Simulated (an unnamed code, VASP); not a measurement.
# Two plane-wave programs on Ir

```
Ir
1.0
     0.00000    1.87171    1.91970
     1.87171    0.00000    1.91970
     1.87171    1.87171    0.00000
Ir
1
Direct
  0.00000 0.00000 0.00000
```

Change from the starting cell: strain -0.025 along x and y, +0.000 along z, atoms carried along.

Alike in both runs: task single point; functional r2SCAN; k mesh 22 × 22 × 22; occupations gaussian, width 0.15 eV; no spin polarisation.

|  | VASP | unnamed code |
| --- | --- | --- |
| version | VASP 6.6.1 | unnamed code |
| potentials or method | VASP PAW PBE potentials, release 64 (Ir_sv_GW) | scalar-relativistic, plane waves, PAW |
| plane-wave cutoff (eV) | 620 | 500 |
| valence electrons in the cell | 17 | 17 |

VASP gave:

| Quantity | Value |
| --- | --- |
| gap on the k mesh at the Fermi level (eV) | none |
| pressure (GPa) | 22.9 |
| traceless stress, the component that is largest in VASP (GPa) | -7.50 |

Q: Which values does the unnamed code return?

A: gap on the k mesh at the Fermi level (eV): none; pressure (GPa): 23.9; traceless stress, the component that is largest in VASP (GPa): -7.51.

VASP's potentials were made for PBE, not for r2SCAN. A gap of «none» marks a metal or a gap that the smearing closes. The functional is the same, so the differences come from potentials, cutoffs and numerics.

Neither program's run includes spin-orbit coupling.

Cost of the runs:

- unnamed code: 13 s of wall time on 1 thread of an AMD EPYC 7R43 (Zen 3), started by `dft run input.yaml --threads 1 --pin off --max-ram 2560MiB --backend cpu --events-out ev --progress --plain --runs-dir out`.

Each time is that of a single run on a shared host, so it is rough. A time includes anything else that the run computed. The unnamed code was a development build.
